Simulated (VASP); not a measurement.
# Al3GaO6 (R3) in VASP: further runs, part 2 of 2

VASP 6.6.1. The steps go on from the part before.

## 4. Single point, PBE

This run uses another cell than the first one, of 9.07 Å³/atom.

Input file INCAR:

```
SYSTEM = Al3GaO6
PREC = Accurate
ENCUT = 520
EDIFF = 1E-6
ISMEAR = -1
SIGMA = 0.02
LREAL = .False.
LASPH = .True.
NELM = 60
ALGO = Normal
ISIF = 2
LWAVE = .False.
LCHARG = .True.
GGA = PE
LELF = .True.
LVHAR = .True.
NBANDS = 40
```

Input file KPOINTS:

```
Automatic mesh
0
Gamma
  6 6 6
  0 0 0
```

Input file POSCAR:

```
Al3GaO6
1.0
    2.4353068822      1.4060250823      4.4149747343
   -2.4353068822      1.4060250823      4.4149747343
    0.0000000000     -2.8120501697      4.4149747327
Al Ga O
3 1 6
Direct
    0.8535368132      0.8535368132      0.8535368132
    0.6480285753      0.6480285753      0.6480285753
    0.3489186697      0.3489186697      0.3489186697
    0.1414217137      0.1414217137      0.1414217137
    0.7342567760      0.4581628419      0.0570845081
    0.9435618658      0.2486847266      0.5663435096
    0.0570845081      0.7342567760      0.4581628419
    0.4581628419      0.0570845081      0.7342567760
    0.5663435096      0.9435618658      0.2486847266
    0.2486847266      0.5663435096      0.9435618658
```

Potentials or basis: VASP PAW PBE potentials, release 64 (Al, Ga_d, O).

The run is started by

```bash
cat potpaw_PBE.64/Al/POTCAR potpaw_PBE.64/Ga_d/POTCAR potpaw_PBE.64/O/POTCAR > POTCAR
mpirun -np 1 vasp_std > vasp.out
```

OUTCAR:

```text
SYSTEM = Al3GaO6
   PREC = Accurate
   ENCUT = 520
   EDIFF = 1E-6
   ISMEAR = -1
   LREAL = .False.
   LASPH = .True.
   NELM = 60
   ISIF = 2
   GGA = PE

 ion  position               nearest neighbor table
   1  0.854  0.854  0.854-   6 1.88  10 1.88   9 1.88   5 2.00   8 2.00   7 2.00   2 2.72   4 2.88
                             4 2.88   4 2.88   2 3.28   2 3.28   2 3.28
   2  0.648  0.648  0.648-  10 1.88   6 1.88   9 1.88   7 1.99   8 1.99   5 1.99   1 2.72   3 2.85
                             3 2.85   3 2.85   1 3.28   1 3.28   1 3.28
   3  0.349  0.349  0.349-   5 1.88   7 1.88   8 1.88   6 1.98   9 1.98  10 1.98   4 2.75   2 2.85
                             2 2.85   2 2.85
   4  0.141  0.141  0.141-   7 1.93   5 1.93   8 1.93  10 2.12   9 2.12   6 2.12   3 2.75   1 2.88
                             1 2.88   1 2.88
   5  0.734  0.458  0.057-   3 1.88   4 1.93   2 1.99   1 2.00
   6  0.944  0.249  0.566-   1 1.88   2 1.88   3 1.98   4 2.12
   7  0.057  0.734  0.458-   3 1.88   4 1.93   2 1.99   1 2.00
   8  0.458  0.057  0.734-   3 1.88   4 1.93   2 1.99   1 2.00
   9  0.566  0.944  0.249-   1 1.88   2 1.88   3 1.98   4 2.12
  10  0.249  0.566  0.944-   1 1.88   2 1.88   3 1.98   4 2.12

  LATTYP: Found a trigonal (rhomboedric) cell.
 ALAT       =     5.2344654022
 COS(alpha) =     0.5670948817

  Lattice vectors:

 A1 = (   2.4353068822,   1.4060250823,   4.4149747343)
 A2 = (  -2.4353068822,   1.4060250823,   4.4149747343)
 A3 = (   0.0000000000,  -2.8120501697,   4.4149747327)

Analysis of symmetry for initial positions (statically):
=====================================================================
 Subroutine PRICEL returns:
 Original cell was already a primitive cell.

 Routine SETGRP: Setting up the symmetry group for a
 trigonal (rhombohedral) supercell.

 Subroutine GETGRP returns: Found  3 space group operations
 (whereof  3 operations were pure point group operations)
 out of a pool of 12 trial point group operations.

The static configuration has the point symmetry C_3 .

Analysis of symmetry for dynamics (positions and initial velocities):
=====================================================================
 Subroutine PRICEL returns:
 Original cell was already a primitive cell.

 Routine SETGRP: Setting up the symmetry group for a
 trigonal (rhombohedral) supercell.

 Subroutine GETGRP returns: Found  3 space group operations
 (whereof  3 operations were pure point group operations)
 out of a pool of 12 trial point group operations.

The dynamic configuration has the point symmetry C_3 .

 Subroutine INISYM returns: Found  3 space group operations
 (whereof  3 operations are pure point group operations),
 and found     1 'primitive' translations

----------------------------------------------------------------------------------------

                                     Primitive cell

  volume of cell :      90.7040

  direct lattice vectors                    reciprocal lattice vectors
     2.435306882  1.406025082  4.414974734     0.205312934  0.118537477  0.075500621
    -2.435306882  1.406025082  4.414974734    -0.205312934  0.118537477  0.075500621
     0.000000000 -2.812050170  4.414974733     0.000000000 -0.237074955  0.075500621

[... 78 lines left out ...]
  0.333333  0.333333  0.166667      6.000000
  0.500000  0.333333  0.166667      6.000000
 [... further k-points ...]
   k-points           NKPTS =     40   k-points in BZ     NKDIM =     40   number of bands    NBANDS=     40
   number of dos      NEDOS =    301   number of ions     NIONS =     10
   total plane-waves  NPLWV =  64000
   dimension x,y,z NGX =    40 NGY =   40 NGZ =   40
   dimension x,y,z NGXF=    80 NGYF=   80 NGZF=   80
   ions per type =               3   1   6
   NGX,Y,Z   is equivalent  to a cutoff of  12.70, 12.70, 12.70 a.u.
   NGXF,Y,Z  is equivalent  to a cutoff of  25.41, 25.41, 25.41 a.u.
 SYSTEM =  Al3GaO6
   PREC   = accura    normal or accurate (medium, high low for compatibility)
   ISTART =      0    job   : 0-new  1-cont  2-samecut
   ICHARG =      2    charge: 1-file 2-atom 10-const
   ISPIN  =      1    spin polarized calculation?
   LNONCOLLINEAR =      F non collinear calculations
   LSORBIT =      F    spin-orbit coupling
   LASPH  =      T    aspherical Exc in radial PAW
   ENCUT  =  520.0 eV  38.22 Ry    6.18 a.u.   9.73  9.73  9.73*2*pi/ulx,y,z
   NELM   =     60;   NELMIN=  2; NELMDL= -5     # of ELM steps
   EDIFF  = 0.1E-05   stopping-criterion for ELM
   LREAL  =      F    real-space projection
   EDIFFG = 0.1E-04   stopping-criterion for IOM
   NSW    =      0    number of steps for IOM
   IBRION =     -1    ionic relax: 0-MD 1-quasi-New 2-CG
   NFREE  =      0    steps in history (QN), initial steepest desc. (CG)
   ISIF   =      2    stress and relaxation
   ISYM   =      2    0-nonsym 1-usesym 2-fastsym
   POTIM  = 0.5000    time-step for ionic-motion
   TEBEG  =    0.0;   TEEND  =   0.0 temperature during run
   PSTRESS=    0.0 pullay stress
   NELECT =      58.0000    total number of electrons
   NUPDOWN=      -1.0000    fix difference up-down
   EMIN   =  10.00;   EMAX   =-10.00  energy-range for DOS
   EFERMI =   0.00;   METHOD = LEGACY
   ISMEAR =    -1;   SIGMA  =   0.02  broadening in eV -4-tet -1-fermi 0-gaus
   EFERMI_NEDOS =   21; number of points for ismear=-14 and -15
   IALGO  =     38    algorithm
   IMIX   =      4    mixing-type and parameters
     AMIX     =   0.40;   BMIX     =  1.00
     AMIX_MAG =   1.60;   BMIX_MAG =  1.00
  volume/ion in A,a.u.               =       9.07        61.21
  Fermi-wavevector in a.u.,A,eV,Ry     =   1.410399  2.665268 27.065065  1.989226
  Thomas-Fermi vector in A             =   2.532357
   LORBIT       =      0    0 simple, 1 ext, 2 COOP (PROOUT), +10 PAW based schemes
   GGA     = PE    functional components
   LHFCALC =     F    Hartree Fock is set to
   AEXX    =    0.0000 exact exchange contribution
   IVDW    =     0    specifies the selected vdW correction
   LEPSILON=     F    determine dielectric tensor
   LRPA    =     F    only Hartree local field effects (RPA)
 non-spin polarized calculation
  energy-cutoff  :      520.00
  volume of cell :       90.70
 maximum number of plane-waves:      2459
   NGX = 19   NGY = 19   NGZ = 19

 number of electron      57.9999991 magnetization

 Free energy of the ion-electron system (eV)
  ---------------------------------------------------
  ext. energy  EPLUGINS =         0.00000000
  ---------------------------------------------------
  free energy    TOTEN  =       -70.89564323 eV

  energy without entropy =      -70.89564323  energy(sigma->0) =      -70.89564323

 E-fermi :   5.8670     XC(G=0): -11.6698

 val. band max:        5.3718179287   @ k =  -0.1667   0.1667   0.0000
 cond. band min:       9.9319018133   @ k =   0.0000   0.0000   0.0000
 fundamental gap:      4.5600838846
 Fermi energy:         5.8670489805

 k-point     1 :       0.0000    0.0000    0.0000
  band No.  band energies     occupation
      1     -13.5815      2.00000
      2     -11.4342      2.00000
      3     -11.3244      2.00000
      4     -11.3244      2.00000
      5     -10.9592      2.00000
      6     -10.9592      2.00000
[... 1021 lines left out ...]
     39      18.3201      0.00000
     40      18.4229      0.00000

 [... further k-points ...]

------------------------ aborting loop because EDIFF is reached ----------------------------------------

  FORCE on cell =-STRESS in cart. coord.  units (eV):
  Direction    XX          YY          ZZ          XY          YZ          ZX
  --------------------------------------------------------------------------------------
  -------------------------------------------------------------------------------------
  Total        0.1014795      0.1014795      0.0405494      0.0000001      0.0000000     -0.0000000
  in kB        1.7925144      1.7925144      0.7162567      0.0000012      0.0000000     -0.0000000
  external PRESSURE =       1.4337618 kB  Pullay stress =       0.0000000 kB

 VOLUME and BASIS-vectors are now :
 -----------------------------------------------------------------------------
  energy-cutoff  :      520.00
  volume of cell :       90.70
      direct lattice vectors                 reciprocal lattice vectors
     2.435306882  1.406025082  4.414974734     0.205312934  0.118537477  0.075500621
    -2.435306882  1.406025082  4.414974734    -0.205312934  0.118537477  0.075500621
     0.000000000 -2.812050170  4.414974733     0.000000000 -0.237074955  0.075500621

 POSITION                                       TOTAL-FORCE (eV/Angst)
 -----------------------------------------------------------------------------------
      0.00000     -0.00000     11.30503         0.000000     -0.000000      0.000766
      0.00000     -0.00000      8.58309         0.000000      0.000000     -0.005176
      0.00000     -0.00000      4.62140         0.000000     -0.000000      0.012513
      0.00000     -0.00000      1.87312         0.000000      0.000000     -0.011832
      0.67237      1.51605      5.51653        -0.041389      0.002077     -0.019615
      1.69224      0.08374      7.76413        -0.010362     -0.018943      0.020858
     -1.64912     -0.17573      5.51653         0.018895     -0.036883     -0.019615
      0.97675     -1.34032      5.51653         0.022494      0.034805     -0.019615
     -0.91864      1.42365      7.76413         0.021586      0.000498      0.020858
     -0.77360     -1.50739      7.76413        -0.011224      0.018445      0.020858
 -----------------------------------------------------------------------------------
    total drift:                               -0.000000     -0.000000      0.000105

  FREE ENERGIE OF THE ION-ELECTRON SYSTEM (eV)
  ---------------------------------------------------
  free  energy   TOTEN  =       -70.8956432315 eV

  energy  without entropy=      -70.8956432315  energy(sigma->0) =      -70.89564323
```

Run time: 80 s. Hardware: 1 thread of Intel Xeon 6975P-C (Granite Rapids), shared host; peak memory 0.3 GiB.

Results:

```yaml
Free_energy: -70.8956 eV
Pressure: 0.1 GPa
Largest_force: 0.046 eV/Å
Band_gap_on_the_k_mesh: 4.56 eV (least direct gap 4.63 eV)
```

Forces on the atoms (eV/Å):
```
Al   0.000  0.000  0.001
Al   0.000  0.000 -0.005
Al   0.000  0.000  0.013
Ga   0.000  0.000 -0.012
O   -0.041  0.002 -0.020
O   -0.010 -0.019  0.021
O    0.019 -0.037 -0.020
O    0.022  0.035 -0.020
O    0.022  0.000  0.021
O   -0.011  0.018  0.021
```

A k mesh can miss the band edges.

## 5. Summary

| level | cell | gap on the mesh (eV) | pressure (GPa) | largest force (eV/Å) |
| --- | --- | --- | --- | --- |
| PBE | a = 5.178 Å, angles 55.4°, 10 atoms, atomic positions A | 4.98 | 8.2 | 0.17 |
| PBEsol | a = 5.187 Å, angles 55.5°, 10 atoms, atomic positions A | 4.81 | 0.2 | 0.03 |
| PBE | a = 5.234 Å, angles 55.5°, 10 atoms, atomic positions B | 4.56 | 0.1 | 0.05 |

Alike in all rows: task single point; potentials or basis VASP PAW PBE potentials, release 64 (Al, Ga_d, O); no spin polarisation; k mesh 6 × 6 × 6; cutoff (eV) 520; smearing fermi-dirac 0.02 eV.

Caveats: the cell stands under pressure (at least some runs); the PAW data sets were made with another functional, which shifts forces and pressure a little (at least some runs).

Total energies depend on the potentials used, so only differences within one code and one set of settings carry meaning.
